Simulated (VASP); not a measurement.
Here is a VASP 6.6.1 calculation.

The input INCAR:

```
ALGO = Normal
EDIFF = 1E-7
EDIFFG = -0.01
ENCUT = 600
GGA = PS
IBRION = 2
ISIF = 3
ISMEAR = 0
LASPH = True
LCHARG = False
LREAL = False
LWAVE = False
NELM = 60
NSW = 80
PREC = Accurate
SIGMA = 0.02
```

The input KPOINTS:

```
k-points
0
Gamma
  8 8 8
```

File POSCAR:

```
KF
1.0
    0.0000000000      2.9229769595      2.9229769595
    2.9229769595      0.0000000000      2.9229769595
    2.9229769595      2.9229769595      0.0000000000
K F
1 1
Direct
    0.0000000000      0.0000000000      0.0000000000
    0.5000000000      0.5000000000      0.5000000000
```

Potentials or basis: VASP PAW PBE potentials, release 64 (K_sv, F).

Run with:

```sh
$ cat potpaw_PBE.64/K_sv/POTCAR potpaw_PBE.64/F/POTCAR > POTCAR
$ mpirun -np 1 vasp_std > vasp.out
```

Q: Predict the relaxed volume.

A: 18.73 Å³/atom.

Q: Estimate the band gap on the k mesh.

A: 6.13 eV.

The path:
```
step  energy change (eV)  largest force (eV/Å)  pressure (GPa)  volume (Å³)
   1              0.0000                0.0000           -4.82        49.95
   2             -0.1451                0.0000           -3.92        44.72
   3             -0.2455                0.0000           -1.27        38.99
   4             -0.2512                0.0000            0.52        36.87
   5             -0.2520                0.0000           -0.04        37.46
```

Caveat: the volume moved by over 15 % at a fixed basis, so the end points are rough; the PAW data sets were made with another functional, which shifts forces and pressure a little. A k mesh can miss the band edges.

Time and hardware: the PBEsol cell relaxation behind this (2 atoms in its input) took 2.6 min of wall time on one MPI rank of Intel Xeon Platinum 8259CL (Skylake/Cascade Lake). The host was shared, so the time is rough.
